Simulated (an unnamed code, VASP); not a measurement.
# Two plane-wave programs on Te2Mo

```
Mo Te
1.0
     3.50500    0.00000    0.00000
    -1.75250    3.03542    0.00000
     0.00000    0.00000   32.00000
Mo Te
1 2
Direct
  0.00000 0.00000 0.50000
  0.33333 0.66667 0.56120
  0.33333 0.66667 0.43880
```

Alike in both runs: task single point; functional PBE; dispersion D3(BJ); k mesh 9 × 9 × 1; occupations gaussian, width 0.02 eV; no spin polarisation.

```csv
,VASP,unnamed code
version,VASP 6.6.1,unnamed code
potentials or method,"VASP PAW PBE potentials, release 64 (Mo_sv, Te), cutoff 400 eV","scalar-relativistic, plane waves, PAW"
valence electrons in the cell,26,46
```

|  | VASP | unnamed code | unnamed code less VASP |
| --- | --- | --- | --- |
| gap on the k mesh at the Fermi level (eV) | 0.95 | 0.95 | -0.002 |
| least direct gap on the mesh (eV) | 1.28 | 1.28 | -0.001 |
| rms of the force components (eV/Å) | 0.750 | 0.753 | +0.0036 |

Atom by atom the forces differ by 0.004 eV/Å (rms over components). VASP's potentials hold 26 valence electrons a cell and the unnamed code's 46, so a difference there can come from the potentials and not from the codes.

Neither program's run includes spin-orbit coupling.

Cost of the runs:

|  | VASP | unnamed code |
| --- | --- | --- |
| wall time | not given | 11 s |
| run on | 1 core | 1 thread |
| processor | Intel Xeon 8259CL | Arm Neoverse V2 |
| launch command | `mpirun -np 1 vasp_std > vasp.out` | `dft run input.yaml --threads 1 --pin off --max-ram 3072MiB --backend cpu --events-out ev --progress --plain --runs-dir out` |

Each run was timed once on a host shared with other jobs, which can slow it. A run may also have computed things that aren't shown. The unnamed code was a development build. These times show the scale of the cost.
